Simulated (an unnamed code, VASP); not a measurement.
**C in VASP and in the unnamed code**

The input INCAR:

```
ALGO     = Normal         # electronic algorithm
EDIFF    = 1E-7           # SCF threshold, eV
ENCUT    = 520            # plane-wave cutoff, eV
ISIF     = 2              # what is computed and relaxed
ISMEAR   = 1              # smearing method
LASPH    = True           # aspherical terms in the spheres
LCHARG   = False          # write CHGCAR
LREAL    = False          # projectors in reciprocal space
LWAVE    = False          # write WAVECAR
NBANDS   = 16             # bands
NELM     = 60             # most SCF steps
PREC     = Accurate       # precision mode
SIGMA    = 0.01           # smearing width, eV
```

File KPOINTS:

```
k-points
0
Gamma
  15 15 5
```

The input POSCAR:

```
C
1.0
    2.4449954633      0.0000000000      0.0000000000
   -1.2224977317      2.1174281834      0.0000000000
    0.0000000000      0.0000000000      6.6104633561
C
4
Direct
    1.0000000000      1.0000000000      0.2500000000
    0.0000000000      0.0000000000      0.7500000000
    0.3333333333      0.6666666667      0.2500000000
    0.6666666667      0.3333333333      0.7500000000
```

Input for the unnamed code:

```yaml
crystal:
  lattice:
    - [2.4449954633, 0.0, 0.0]
    - [-1.2224977317, 2.1174281834, 0.0]
    - [0.0, 0.0, 6.6104633561]
  atoms:
    - { symbol: C, position: [1.0, 1.0, 0.25] }
    - { symbol: C, position: [0.0, 0.0, 0.75] }
    - { symbol: C, position: [0.3333333333, 0.6666666667, 0.25] }
    - { symbol: C, position: [0.6666666667, 0.3333333333, 0.75] }
hamiltonian:
  xc: lda
  pseudopotentials:
    kind: paw
    paw:
      C: "pseudopotentials/C.paw"
basis:
  ecutwfc: 420
  fft_grid_basis: typed
kpoints:
  mp_grid: { grid: [15, 15, 5], shift: [0, 0, 0] }
magnetization:
  spin_polarized: false
scf:
  occupations: { method: cold, width: 0.01 }
  lower_state_search: "off"
output:
  stress: true
```

Alike in both runs: task single point; functional LDA; k mesh 15 × 15 × 5; no spin polarisation.

|  | VASP | unnamed code |
| --- | --- | --- |
| version | VASP 6.6.1 | unnamed code |
| potentials or method | VASP PAW LDA potentials, release 64 (C), cutoff 520 eV | plane waves (420 eV) with PAW, scalar-relativistic |
| occupations | methfessel-paxton of order 1, width 0.01 eV | cold, width 0.01 eV |
| valence electrons in the cell | 16 | 16 |

VASP gave:

```
pressure (GPa)                                                : 0.8
traceless stress, the component that is largest in VASP (GPa) : -0.84
```

**Question.** Estimate the unnamed code's values.

**Answer.** Pressure (GPa): 0.0; traceless stress, the component that is largest in VASP (GPa): 0.10.

LDA's correlation is that of Perdew and Zunger in VASP and of Perdew and Wang (1992) in the unnamed code.

Time and hardware:

- unnamed code: 1 s of wall time on 2 threads of an Arm Neoverse V1, started by `dft run input.yaml --threads 2 --pin off --max-ram 5120MiB --backend cpu --events-out ev --progress --plain --runs-dir out`.

Each run was timed once on a host shared with other jobs, which can slow it. A run may also have computed things that aren't shown. The unnamed code was a development build. These times show the scale of the cost.
